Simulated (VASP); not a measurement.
# CoSn3 (Pm-3m) in VASP: a series of runs

The runs below take CoSn3 through single point, with r2SCAN.

All numbers are computed with VASP 6.6.1; they aren't measurements. Logs are shortened: lines on timing, memory, paths and dates and some standing lists are left out, and cuts for length are marked.

## 1. The cell of the first run

Symmetry: Pm-3m, No. 221, cubic system. Conventional cell: a = 4.494 Å, b = 4.494 Å, c = 4.494 Å, α = 90.00°, β = 90.00°, γ = 90.00°. Sn (site symmetry 4/mmm) has 8 Sn at 3.18 Å and 4 Co at 3.18 Å within 4.2 Å. Co (site symmetry m-3m) has 12 Sn at 3.18 Å within 4.2 Å.

## 2. Single point, r2SCAN, collinear spin, zero start

Input file POSCAR:

```
CoSn3
1.0
    4.4935678877      0.0000000000      0.0000000000
    0.0000000000      4.4935678877      0.0000000000
    0.0000000000      0.0000000000      4.4935678877
Sn Co
3 1
Direct
    0.0000000000      0.5000000000      0.5000000000
    0.5000000000      0.0000000000      0.5000000000
    0.5000000000      0.5000000000      0.0000000000
    0.0000000000      0.0000000000      0.0000000000
```

Input file INCAR.step1:

```
SYSTEM = CoSn3
  PREC = Accurate
  ENCUT = 660
  ISMEAR = 0
  SIGMA = 0.1
  LREAL = .FALSE.
  LASPH = .TRUE.
  NELM = 200
  ISPIN = 2
  MAGMOM = 0 0 0 0
  NUPDOWN = 0.0
  LMAXMIX = 4
  NBANDS = 38
  GGA = PE
  ALGO = Normal
  EDIFF = 1E-5
  LWAVE = .TRUE.
  LCHARG = .FALSE.
  GGA_COMPAT = .FALSE.
```

Input file INCAR.step2:

```
SYSTEM = CoSn3
  PREC = Accurate
  ENCUT = 660
  EDIFF = 1E-6
  ISMEAR = 0
  SIGMA = 0.1
  LREAL = .FALSE.
  LASPH = .TRUE.
  NELM = 200
  ALGO = Normal
  ISIF = 2
  LWAVE = .FALSE.
  LCHARG = .FALSE.
  ISPIN = 2
  MAGMOM = 0 0 0 0
  LORBIT = 11
  NUPDOWN = 0.0
  LMAXMIX = 4
  METAGGA = R2SCAN
  LMIXTAU = .TRUE.
  NBANDS = 38
  ISTART = 1
  GGA_COMPAT = .FALSE.
```

Input file KPOINTS:

```
regular mesh
0
G
  10 10 10
  0 0 0
```

Potentials or basis: VASP PAW PBE potentials, release 64 (Sn_d, Co).

The run is started by

```sh
> cat potpaw_PBE.64/Sn_d/POTCAR potpaw_PBE.64/Co/POTCAR > POTCAR
> cp INCAR.step1 INCAR
> mpirun -np 1 vasp_std > vasp.out
> cp INCAR.step2 INCAR
> mpirun -np 1 vasp_std > vasp.out
```

OUTCAR:

```text
SYSTEM = CoSn3
   PREC = Accurate
   ENCUT = 660
   EDIFF = 1E-6
   ISMEAR = 0
   LREAL = .FALSE.
   LASPH = .TRUE.
   NELM = 200
   ISIF = 2
   ISPIN = 2
   LORBIT = 11
   NUPDOWN = 0.0
   METAGGA = R2SCAN
   ISTART = 1

 ion  position               nearest neighbor table
   1  0.000  0.500  0.500-   2 3.18   3 3.18   4 3.18   3 3.18   4 3.18   2 3.18   4 3.18   4 3.18
                             2 3.18   3 3.18   3 3.18   2 3.18
   2  0.500  0.000  0.500-   1 3.18   3 3.18   4 3.18   3 3.18   4 3.18   1 3.18   3 3.18   3 3.18
                             1 3.18   4 3.18   4 3.18   1 3.18
   3  0.500  0.500  0.000-   1 3.18   2 3.18   4 3.18   1 3.18   2 3.18   2 3.18   4 3.18   2 3.18
                             1 3.18   4 3.18   1 3.18   4 3.18
   4  0.000  0.000  0.000-   1 3.18   2 3.18   3 3.18   1 3.18   2 3.18   1 3.18   3 3.18   1 3.18
                             2 3.18   3 3.18   2 3.18   3 3.18

  LATTYP: Found a simple cubic cell.
 ALAT       =     4.4935678877

  Lattice vectors:

 A1 = (   4.4935678877,   0.0000000000,   0.0000000000)
 A2 = (   0.0000000000,   4.4935678877,   0.0000000000)
 A3 = (   0.0000000000,   0.0000000000,   4.4935678877)

Analysis of symmetry for initial positions (statically):
=====================================================================
 Subroutine PRICEL returns:
 Original cell was already a primitive cell.

 Routine SETGRP: Setting up the symmetry group for a
 simple cubic supercell.

 Subroutine GETGRP returns: Found 48 space group operations
 (whereof 48 operations were pure point group operations)
 out of a pool of 48 trial point group operations.

The static configuration has the point symmetry O_h .

Analysis of symmetry for dynamics (positions and initial velocities):
=====================================================================
 Subroutine PRICEL returns:
 Original cell was already a primitive cell.

 Routine SETGRP: Setting up the symmetry group for a
 simple cubic supercell.

 Subroutine GETGRP returns: Found 48 space group operations
 (whereof 48 operations were pure point group operations)
 out of a pool of 48 trial point group operations.

The dynamic configuration has the point symmetry O_h .

Analysis of structural, dynamic, and magnetic symmetry:
=====================================================================
 Subroutine PRICEL returns:
 Original cell was already a primitive cell.

 Routine SETGRP: Setting up the symmetry group for a
 simple cubic supercell.

 Subroutine GETGRP returns: Found 48 space group operations
[... 136 lines left out ...]
   LEPSILON=     F    determine dielectric tensor
   LRPA    =     F    only Hartree local field effects (RPA)
 spin polarized calculation
 Gauss-broadening in eV      SIGMA  =   0.10
  energy-cutoff  :      660.00
  volume of cell :       90.73
 maximum number of plane-waves:      3532
 NGX is ok and might be reduce to    40
   NGX = 19   NGY = 19   NGZ = 19

 number of electron      51.0000014 magnetization      -0.0000000

 number of electron      51.0000014 magnetization       0.0000000

 Free energy of the ion-electron system (eV)
  ---------------------------------------------------
  ext. energy  EPLUGINS =         0.00000000
  ---------------------------------------------------
  free energy    TOTEN  =       -84.61271524 eV

  energy without entropy =      -84.58995720  energy(sigma->0) =      -84.60133622

 E-fermi :   8.5045     XC(G=0): -11.7825

 val. band max:        8.5033870995   @ k =   0.2000   0.1000   0.0000
 cond. band min:       8.5050136310   @ k =   0.5000   0.4000   0.0000
 fundamental gap:      0.0016265315
 Fermi energy:         8.5044250120

 spin component 1

 k-point     1 :       0.0000    0.0000    0.0000
  band No.  band energies     occupation
      1     -13.9422      1.00000
      2     -13.9422      1.00000
      3     -13.9422      1.00000
      4     -13.9262      1.00000
      5     -13.7601      1.00000
      6     -13.7601      1.00000
[... 949 lines left out ...]
     36      18.1086      0.00000
     37      18.9427      0.00000

 [... further k-points ...]

 spin component 2

 k-point     1 :       0.0000    0.0000    0.0000
  band No.  band energies     occupation
      1     -13.9422      1.00000
      2     -13.9422      1.00000
      3     -13.9422      1.00000
      4     -13.9262      1.00000
      5     -13.7601      1.00000
      6     -13.7601      1.00000
[... 949 lines left out ...]
     36      18.1086      0.00000
     37      18.9427      0.00000

 [... further k-points ...]

 [bands above 37 left out]

------------------------ aborting loop because EDIFF is reached ----------------------------------------

  FORCE on cell =-STRESS in cart. coord.  units (eV):
  Direction    XX          YY          ZZ          XY          YZ          ZX
  --------------------------------------------------------------------------------------
  -------------------------------------------------------------------------------------
  Total       -2.0984427     -2.0984427     -2.0984427      0.0000000      0.0000000      0.0000000
  in kB      -37.0538865    -37.0538865    -37.0538865      0.0000000      0.0000000      0.0000000
  external PRESSURE =     -37.0538865 kB  Pullay stress =       0.0000000 kB

 VOLUME and BASIS-vectors are now :
 -----------------------------------------------------------------------------
  energy-cutoff  :      660.00
  volume of cell :       90.73
      direct lattice vectors                 reciprocal lattice vectors
     4.493567888  0.000000000  0.000000000     0.222540312  0.000000000  0.000000000
     0.000000000  4.493567888  0.000000000     0.000000000  0.222540312  0.000000000
     0.000000000  0.000000000  4.493567888     0.000000000  0.000000000  0.222540312

 POSITION                                       TOTAL-FORCE (eV/Angst)
 -----------------------------------------------------------------------------------
      0.00000      2.24678      2.24678         0.000000      0.000000      0.000000
      2.24678      0.00000      2.24678         0.000000      0.000000      0.000000
      2.24678      2.24678      0.00000         0.000000      0.000000      0.000000
      0.00000      0.00000      0.00000         0.000000      0.000000      0.000000
 -----------------------------------------------------------------------------------
    total drift:                               -0.000000     -0.000000     -0.000000

  FREE ENERGIE OF THE ION-ELECTRON SYSTEM (eV)
  ---------------------------------------------------
  free  energy   TOTEN  =       -84.6127152395 eV

  energy  without entropy=      -84.5899572015  energy(sigma->0) =      -84.60133622

 total charge

# of ion       s       p       d       tot
------------------------------------------
    1        1.224   1.001   9.996  12.221
    2        1.224   1.001   9.996  12.221
    3        1.224   1.001   9.996  12.221
    4        0.303   0.167   7.422   7.892
--------------------------------------------------
tot          3.976   3.170  37.409  44.556

 magnetization (x)

# of ion       s       p       d       tot
------------------------------------------
    1       -0.000  -0.000  -0.000  -0.000
    2       -0.000  -0.000  -0.000  -0.000
    3       -0.000  -0.000  -0.000  -0.000
    4       -0.000  -0.000   0.000   0.000
--------------------------------------------------
tot         -0.000  -0.000   0.000   0.000
```

OSZICAR.step1:

```text
N       E                     dE             d eps       ncg     rms          rms(c)
DAV:   1     0.538804702443E+03    0.53880E+03   -0.27045E+04  8848   0.240E+03
DAV:   2     0.633111599797E+02   -0.47549E+03   -0.45765E+03  8512   0.596E+02
DAV:   3    -0.132746487007E+02   -0.76586E+02   -0.74472E+02  9260   0.192E+02
DAV:   4    -0.172263627490E+02   -0.39517E+01   -0.39268E+01  9854   0.457E+01
DAV:   5    -0.173611178073E+02   -0.13476E+00   -0.13473E+00 12044   0.790E+00    0.986E+00
DAV:   6    -0.276601403210E+02   -0.10299E+02   -0.25484E+01  9866   0.445E+01    0.273E+01
DAV:   7    -0.172199720561E+02    0.10440E+02   -0.10244E+01  9666   0.374E+01    0.793E+00
DAV:   8    -0.166936880438E+02    0.52628E+00   -0.17212E+00 10526   0.825E+00    0.162E+00
DAV:   9    -0.166908618586E+02    0.28262E-02   -0.19365E-01  9556   0.283E+00    0.533E-01
DAV:  10    -0.166887891227E+02    0.20727E-02   -0.16243E-02  9868   0.120E+00    0.175E-01
DAV:  11    -0.166886343439E+02    0.15478E-03   -0.16531E-03 11992   0.359E-01    0.162E-01
DAV:  12    -0.166885209721E+02    0.11337E-03   -0.19499E-04  8950   0.127E-01    0.371E-02
DAV:  13    -0.166885132769E+02    0.76952E-05   -0.35374E-05  8312   0.392E-02
   1 F= -.16688513E+02 E0= -.16677124E+02  d E =-.227795E-01  mag=     0.0000
```

It took 40 min on 1 thread of Intel Xeon 8259CL, shared host; peak memory 0.59 GiB.

Results:

* Free energy: -84.6127 eV
* Pressure: -3.7 GPa
* Net moment: 0.00 μB per cell
* Valence electrons inside the program's atomic spheres: Sn 12.22; Co 7.89

Caveat: the cell stands under tension; the PAW data sets were made with another functional, which shifts forces and pressure a little; spin-orbit coupling is left out, which moves the levels of the heavy elements; the total moment is fixed, so each spin has its own Fermi level.

## 3. Single point, r2SCAN

This run uses another cell than the first one, of 21.36 Å³/atom.

Input file POSCAR:

```
CoSn3
1.0
    4.4046136572      0.0000000000      0.0000000000
    0.0000000000      4.4046136572      0.0000000000
    0.0000000000      0.0000000000      4.4046136572
Sn Co
3 1
Direct
    0.0000000000      0.5000000000      0.5000000000
    0.5000000000      0.0000000000      0.5000000000
    0.5000000000      0.5000000000      0.0000000000
    0.0000000000      0.0000000000      0.0000000000
```

Input file INCAR.step1:

```
  PREC = Accurate
  ENCUT = 520
  ISMEAR = 0
  SIGMA = 0.1
  LREAL = False
  LASPH = True
  NELM = 80
  NBANDS = 34
  GGA = PE
  ALGO = Normal
  EDIFF = 1E-4
  LWAVE = True
  LCHARG = False
```

Input file INCAR.step2:

```
  PREC = Accurate
  ENCUT = 520
  EDIFF = 1E-6
  ISMEAR = 0
  SIGMA = 0.1
  LREAL = False
  LASPH = True
  NELM = 80
  ALGO = Normal
  ISIF = 2
  LWAVE = False
  LCHARG = False
  METAGGA = R2SCAN
  LMIXTAU = True
  NBANDS = 34
  ISTART = 1
```

Input file KPOINTS:

```
Automatic mesh
0
Gamma
  10 10 10
```

Potentials or basis: VASP PAW PBE potentials, release 64 (Sn_d, Co).

The run is started by

```sh
> cat potpaw_PBE.64/Sn_d/POTCAR potpaw_PBE.64/Co/POTCAR > POTCAR
> cp INCAR.step1 INCAR
> mpirun -np 1 vasp_std > vasp.out
> cp INCAR.step2 INCAR
> mpirun -np 1 vasp_std > vasp.out
```

Wall time 7.2 min (1 thread of Intel Xeon Platinum 8259CL at 2.50GHz (Skylake/Cascade Lake), shared host); peak memory 0.3 GiB.

Results (log left out):

| Item | Value |
| --- | --- |
| Free energy | -84.6697 eV |
| Pressure | 0.0 GPa |
| Band gap on the k mesh | zero (an odd number of electrons rules out a gap without spin polarisation) |

Levels at points of the mesh, in eV from the Fermi level:
```csv
k point,band 22,band 23,band 24,band 25,band 26,band 27,band 28,band 29
"(0.00, 0.00, 0.00)",-0.68,-0.68,-0.68,-0.17,-0.17,0.36,3.32,3.32
"(0.50, 0.00, 0.00)",-0.79,-0.66,-0.41,-0.41,0.25,0.25,0.60,0.83
"(0.50, 0.50, 0.00)",-0.78,-0.66,-0.63,0.10,0.53,1.47,1.47,2.04
"(0.50, 0.50, 0.50)",-4.55,-0.99,-0.57,-0.57,-0.14,-0.14,-0.14,8.00
```

Caveat: the PAW data sets were made with another functional, which shifts forces and pressure a little; spin-orbit coupling is left out, which moves the levels of the heavy elements; the run has no spin polarisation. Spin polarisation is off, so any magnetic state and its effect on volume and gap are missing.

(Part 1 of 3 ends here.)
